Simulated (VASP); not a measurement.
# Fe5Co in VASP: notebook, part 2 of 3

VASP 6.6.1.

## 4. Single point, PBE

Input file INCAR:

```
PREC     = Accurate       # precision mode
ENCUT    = 520            # plane-wave cutoff, eV
EDIFF    = 1E-6           # SCF threshold, eV
ISMEAR   = -1             # smearing method
SIGMA    = 0.0905         # smearing width, eV
LREAL    = Auto         
LASPH    = True           # aspherical terms in the spheres
NELM     = 100            # most SCF steps
ALGO     = Normal         # electronic algorithm
ISIF     = 2              # what is computed and relaxed
LWAVE    = False          # write WAVECAR
LCHARG   = False          # write CHGCAR
GGA      = PE             # functional
NBANDS   = 116            # bands
ISYM     = 0
```

Input file KPOINTS:

```
Automatic mesh
0
Gamma
  1 1 1
  0.25 0.25 0.25
```

Input file POSCAR:

```
Fe5Co
1.0
    6.5850490000     -0.2081250000      0.1148480000
   -0.2081250000      6.4634040000     -0.0780520000
    0.1148480000     -0.0780520000      6.5184220000
Fe Co
20 4
Direct
    0.0089892127      0.1826223352      0.3373142527
    0.8607188265      0.7894455846      0.1756731876
    0.4989194682      0.3613462930      0.5271929154
    0.7047334670      0.9888999265      0.4806038007
    0.3639194667      0.4855429883      0.8432808091
    0.5082087360      0.8362569876     -0.0026160053
    0.2019759116      0.0088171322     -0.0096928880
    0.3393816909      0.3470930777      0.1660427939
    0.6910497446      0.1544253788      0.1836196749
    0.8582365964      0.0196377214      0.8773514521
    0.5091760928      0.6904510334      0.3125313501
    0.3387425921      1.0193741823      0.3122708662
    0.1858993832      0.6746395874      0.1571887792
    0.1648308255      0.4876676061      0.4958532819
    0.5322203943      0.1730852344      0.8218165686
    1.0001764766      0.6542553458      0.8549542620
    0.1755710862      0.1877331284      0.6413585923
    0.6774988760      0.6827657197      0.6681728859
    0.7928275766      0.4659704249      0.3381831158
    0.0368296658      0.3285560591      0.9977498609
    0.3760108720      0.8285454934      0.6616485610
    0.8561761047      0.3198839053      0.6482762953
    0.0270452638      0.8183246345      0.5235217634
    0.6773654122      0.5084625602      1.0296247246
```

On the command line:

```sh
$ cat potpaw_PBE.64/Fe/POTCAR potpaw_PBE.64/Co/POTCAR > POTCAR
$ mpirun -np 1 vasp_std > vasp.out
```

It took 4.4 min on 1 thread of Intel Xeon Platinum 8259CL at 2.50GHz (Skylake/Cascade Lake), shared host; peak memory 0.37 GiB.

It converged, with:

| Item | Value |
| --- | --- |
| Free energy | -184.7655 eV |
| Pressure | -18.3 GPa |
| Largest force | 2.836 eV/Å |

Forces in eV/Å, atoms in the order of the input:
```
Fe   0.563 -1.135 -0.630
Fe  -0.326  1.696  0.190
Fe   0.290 -0.662 -1.139
Fe  -0.731  0.698  1.446
Fe  -1.148  0.873 -0.504
Fe   0.429  0.138 -0.163
Fe  -0.090 -0.122 -0.280
Fe   0.954 -0.253  0.553
Fe  -0.696 -0.247 -1.530
Fe  -0.271 -0.920 -1.018
Fe   0.048 -0.553  1.181
Fe   0.491 -0.369  1.291
Fe   0.155 -0.249  0.419
Fe   0.559  1.449 -0.419
Fe  -0.301 -0.548  0.722
Fe   0.270  0.585 -0.813
Fe   0.708 -2.102  1.767
Fe   0.917 -1.129 -0.020
Fe   1.633  1.073  0.763
Fe  -1.104  0.507  0.063
Co  -1.147  0.713 -0.263
Co  -0.424  0.535  0.956
Co  -0.448  0.757 -0.586
Co  -0.331 -0.736 -1.986
```

Stress tensor (GPa, compression positive):
```
-20.56  -1.67   5.38
 -1.67 -16.87  -5.24
  5.38  -5.24 -17.50
```

Levels at points of the mesh, in eV from the Fermi level:
```tsv
k point	band 94	band 95	band 96	band 97	band 98	band 99	band 100	band 101	band 102	band 103
(0.25, 0.25, 0.25)	-0.20	-0.17	-0.11	-0.09	-0.01	0.01	0.10	0.12	0.17	0.19
```

Caveat: the k points lie up to 0.97 Å⁻¹ apart, too coarse for converged energies, forces and pressures; the atoms stand as in a frame of molecular dynamics; the run has no spin polarisation. Spin polarisation is off, so any magnetic state and its effect on volume and gap are missing.

## 5. Single point, PBE

Input file INCAR:

```
SYSTEM = Fe5Co
PREC = Accurate
ENCUT = 520
EDIFF = 1E-6
ISMEAR = -1
SIGMA = 0.05
LREAL = Auto
LASPH = .TRUE.
NELM = 100
ALGO = Normal
ISIF = 2
LWAVE = .FALSE.
LCHARG = .FALSE.
GGA = PE
ISYM = 0
NBANDS = 116
```

KPOINTS is that of step 4.

Input file POSCAR:

```
Fe5Co
1.0
    6.5850490000     -0.2081250000      0.1148480000
   -0.2081250000      6.4634040000     -0.0780520000
    0.1148480000     -0.0780520000      6.5184220000
Fe Co
20 4
Direct
    0.0184923655      0.1739188756      0.3383927743
    0.8576472973      0.8204886772      0.1805841514
    0.4961886271      0.3461157987      0.5092115483
    0.6829014982      1.0012889823      0.4892679143
    0.3441387613      0.5049351184      0.8357221345
    0.5028305141      0.8398718946      0.9855962996
    0.2028927472      0.0114570204      0.9949046590
    0.3396327108      0.3528834391      0.1815862981
    0.6960407655      0.1622441534      0.1453009012
    0.8729640439     -0.0007921726      0.8444911966
    0.5138420872      0.6793663258      0.3328120156
    0.3443418410      0.0082852196      0.3302231286
    0.1772714383      0.6536239686      0.1707855656
    0.1839426500      0.5044526320      0.5079830811
    0.5241822886      0.1555729380      0.8403155689
    0.0132946831      0.6730497897      0.8496738957
    0.1727066035      0.1565588925      0.6667453759
    0.6989681380      0.6625484084      0.6643428633
    0.8137576365      0.4840823781      0.3348750910
    0.0081139433      0.3277200141      1.0088291817
    0.3627797018      0.8168348804      0.6508136590
    0.8499252556      0.3175503221      0.6530432092
    0.0208881890      0.8224486496      0.5152146939
    0.6728155226      0.5126258721     -0.0091941029
```

On the command line:

```sh
$ cat potpaw_PBE.64/Fe/POTCAR potpaw_PBE.64/Co/POTCAR > POTCAR
$ mpirun -np 1 vasp_std > vasp.out
```

Wall time 3.8 min (1 thread of Intel Xeon Platinum 8259CL at 2.50GHz (Skylake/Cascade Lake), shared host); peak memory 0.36 GiB.

It converged, with:

```
Free energy   : -186.3592 eV
Pressure      : -23.2 GPa
Largest force : 1.333 eV/Å
```

Forces in eV/Å, atoms in the order of the input:
```
Fe  -0.255 -0.646 -0.232
Fe  -0.384  0.452 -0.476
Fe   0.755 -0.437  0.207
Fe  -0.209  0.251  0.388
Fe  -0.205 -0.835  0.142
Fe   0.509 -0.742  0.983
Fe  -0.670 -0.429  0.701
Fe   0.328 -0.922 -0.731
Fe  -0.287 -0.032  0.914
Fe  -0.917  0.083 -0.084
Fe  -0.104 -0.166 -0.263
Fe   0.332 -0.083  0.295
Fe   0.326  1.249 -0.197
Fe  -0.382 -0.870 -0.164
Fe  -0.323  0.701 -0.958
Fe   0.084 -0.611 -0.319
Fe   0.542  0.354 -0.276
Fe  -0.498  0.111 -0.094
Fe   1.050  0.208 -0.253
Fe   0.424  0.290 -0.177
Co  -0.100  1.212  0.325
Co  -0.046  0.624  0.377
Co  -0.095  0.703 -0.611
Co   0.124 -0.467  0.506
```

Stress tensor (GPa, compression positive):
```
-26.17  -1.76   5.51
 -1.76 -20.51  -4.14
  5.51  -4.14 -22.86
```

Levels at points of the mesh, in eV from the Fermi level:
```
           k point  band 95  band 96  band 97  band 98  band 99  band 100  band 101  band 102
(0.25, 0.25, 0.25)    -0.20    -0.12    -0.08    -0.04     0.03      0.08      0.15      0.19
```

Caveat: the k points lie up to 0.97 Å⁻¹ apart, too coarse for converged energies, forces and pressures; the atoms stand as in a frame of molecular dynamics; the run has no spin polarisation.

## 6. Single point, PBE

Input file INCAR:

```
  PREC = Accurate
  ENCUT = 520
  EDIFF = 1E-7
  ISMEAR = -1
  SIGMA = 0.05
  LREAL = Auto
  LASPH = T
  NELM = 60
  ALGO = Normal
  ISIF = 2
  LWAVE = F
  LCHARG = F
  GGA = PE
  ISYM = 0
  NBANDS = 116
```

KPOINTS is that of step 5.

Input file POSCAR:

```
Fe5Co
1.0
    6.5850490000     -0.2081250000      0.1148480000
   -0.2081250000      6.4634040000     -0.0780520000
    0.1148480000     -0.0780520000      6.5184220000
Fe Co
20 4
Direct
    0.0112441604      0.1671203666      0.3212122059
    0.8443193006      0.8503318979      0.1695489679
    0.5090007818      0.3329042831      0.5118906268
    0.6668958561      1.0123142957      0.5171881324
    0.3344511616      0.4941332395      0.8356366066
    0.5122098892      0.8253637281      1.0088343480
    0.1967496649      0.0017334032      1.0088167029
    0.3533718184      0.3391857339      0.1711156593
    0.6930695895      0.1749339676      0.1413775128
    0.8546259635     -0.0150436983      0.8192931858
    0.5236339737      0.6638024732      0.3331143329
    0.3488002850     -0.0011780343      0.3465872625
    0.1830828686      0.6651913171      0.1723607050
    0.1847269948      0.4947429194      0.5067398442
    0.5091982971      0.1502932237      0.8239241462
    0.0205109371      0.6641649573      0.8258289757
    0.1600140333      0.1418236003      0.6772062815
    0.6962766472      0.6496089740      0.6531243757
    0.8483277828      0.4959561546      0.3254724258
   -0.0032571221      0.3357874298      1.0130003787
    0.3509964581      0.8360612039      0.6625223111
    0.8402915833      0.3464577774      0.6749205428
    0.0083402087      0.8422968424      0.4942214691
    0.6712750339      0.5009029932     -0.0186120375
```

Potentials or basis: VASP PAW PBE potentials, release 64 (Fe, Co).

On the command line:

```sh
$ cat potpaw_PBE.64/Fe/POTCAR potpaw_PBE.64/Co/POTCAR > POTCAR
$ mpirun -np 1 vasp_std > vasp.out
```

OUTCAR:

```text
PREC = Accurate
   ENCUT = 520
   EDIFF = 1E-7
   ISMEAR = -1
   LREAL = Auto
   LASPH = T
   NELM = 60
   ISIF = 2
   GGA = PE
   ISYM = 0

 ion  position               nearest neighbor table
   1  0.011  0.167  0.321-  20 2.32  23 2.41  19 2.44   9 2.44   2 2.46  12 2.55  17 2.56   7 2.58
                             8 2.62  14 2.63   4 2.71  22 2.79
   2  0.844  0.850  0.170-   9 2.39  23 2.41   6 2.45  10 2.46   1 2.46  19 2.53  11 2.58  13 2.60
                             7 2.65   4 2.73  24 2.75  16 2.77
   3  0.509  0.333  0.512-  15 2.38   4 2.38  14 2.44  11 2.46  22 2.46   8 2.48  18 2.50  12 2.57
                             5 2.60  19 2.68  17 2.74   9 2.86
   4  0.667  0.012  0.517-  10 2.38   3 2.38  15 2.40  12 2.40  21 2.48  18 2.55  23 2.56  22 2.59
                            11 2.66   9 2.69   1 2.71   2 2.73
   5  0.334  0.494  0.836-  14 2.39  16 2.41   8 2.44  24 2.44  21 2.50  15 2.57   3 2.60   6 2.62
                            13 2.63  20 2.63  17 2.69  18 2.77
   6  0.512  0.825  0.009-  11 2.39  24 2.40   7 2.43  15 2.45   2 2.45  21 2.53  13 2.55   5 2.62
                             9 2.63  12 2.67  10 2.69  18 2.83
   7  0.197  0.002  0.009-  17 2.39   6 2.43  13 2.44  12 2.45  15 2.50   8 2.57   1 2.58  20 2.60
[... 212 lines left out ...]
      3       0.3420      2.00000
      4       0.4039      2.00000
      5       1.4689      2.00000
      6       1.6112      2.00000
[... 102 lines left out ...]
    109       6.6014      0.00046
    110       6.6334      0.00024
 [bands above 110 left out]

------------------------ aborting loop because EDIFF is reached ----------------------------------------

  FORCE on cell =-STRESS in cart. coord.  units (eV):
  Direction    XX          YY          ZZ          XY          YZ          ZX
  --------------------------------------------------------------------------------------
  -------------------------------------------------------------------------------------
  Total      -45.7626749    -34.4887470    -40.2569856     -2.3098146     -7.5692954      8.7950577
  in kB     -264.6622859   -199.4610378   -232.8208712    -13.3585026    -43.7760034     50.8650356
  external PRESSURE =    -232.3147317 kB  Pullay stress =       0.0000000 kB

 VOLUME and BASIS-vectors are now :
 -----------------------------------------------------------------------------
  energy-cutoff  :      520.00
  volume of cell :      277.03
      direct lattice vectors                 reciprocal lattice vectors
     6.585049000 -0.208125000  0.114848000     0.152058621  0.004864718 -0.002620869
    -0.208125000  6.463404000 -0.078052000     0.004864718  0.154895245  0.001769014
     0.114848000 -0.078052000  6.518422000    -0.002620869  0.001769014  0.153478722

 POSITION                                       TOTAL-FORCE (eV/Angst)
 -----------------------------------------------------------------------------------
      0.07615      1.05275      2.08204         0.307022      0.026520      0.521268
      5.40238      5.30708      1.13579        -0.021235     -1.047727     -0.620598
      3.34130      2.00581      3.36919        -0.201137      0.210464     -0.560050
      4.44838     -0.09957      3.44688         0.977943     -0.303059     -1.268145
      2.19551      3.05895      5.44687         0.523558     -0.094650     -0.240302
      3.20216      5.22737      0.05199        -0.225923      0.239724     -0.177173
[... 16 lines left out ...]
     -0.06362      5.40379      3.15676         0.126110     -0.713346      0.053771
      4.42884      3.02123      6.43510         0.373861      0.111182      0.656700
 -----------------------------------------------------------------------------------
    total drift:                               -0.002744      0.002134     -0.000781

  FREE ENERGIE OF THE ION-ELECTRON SYSTEM (eV)
  ---------------------------------------------------
  free  energy   TOTEN  =      -186.3127420642 eV

  energy  without entropy=     -185.9439553750  energy(sigma->0) =     -186.12834872
```

Run time: 4.1 min. Hardware: 1 thread of Intel Xeon Platinum 8259CL at 2.50GHz (Skylake/Cascade Lake), shared host; peak memory 0.37 GiB.

Results:

```
Free energy   : -186.3127 eV
Pressure      : -23.2 GPa
Largest force : 1.800 eV/Å
```

Forces in eV/Å, atoms in the order of the input:
```
Fe   0.307  0.027  0.521
Fe  -0.021 -1.048 -0.621
Fe  -0.201  0.210 -0.560
Fe   0.978 -0.303 -1.268
Fe   0.524 -0.095 -0.240
Fe  -0.226  0.240 -0.177
Fe  -0.611 -0.031  0.140
Fe  -0.452 -0.518  0.027
Fe  -0.859 -0.495  1.302
Fe  -0.253  0.580  1.081
Fe  -0.338  0.517  0.197
Fe  -0.244  0.201 -0.737
Fe   0.024  0.097 -0.252
Fe  -0.220 -0.081 -0.318
Fe  -0.149  0.532  0.533
Fe  -0.071  0.103  0.554
Fe   0.897  1.145 -0.766
Fe  -0.911  1.537  0.217
Fe  -0.258  0.126  0.340
Fe   1.109  0.035 -0.725
Co  -0.176 -0.747  0.606
Co   0.652 -1.430 -0.565
Co   0.126 -0.713  0.054
Co   0.374  0.111  0.657
```

Caveat: the k points lie up to 0.97 Å⁻¹ apart, too coarse for converged energies, forces and pressures; the atoms stand as in a frame of molecular dynamics; the run has no spin polarisation. Spin polarisation is off, so any magnetic state and its effect on volume and gap are missing.

[end of part 2 of 3]
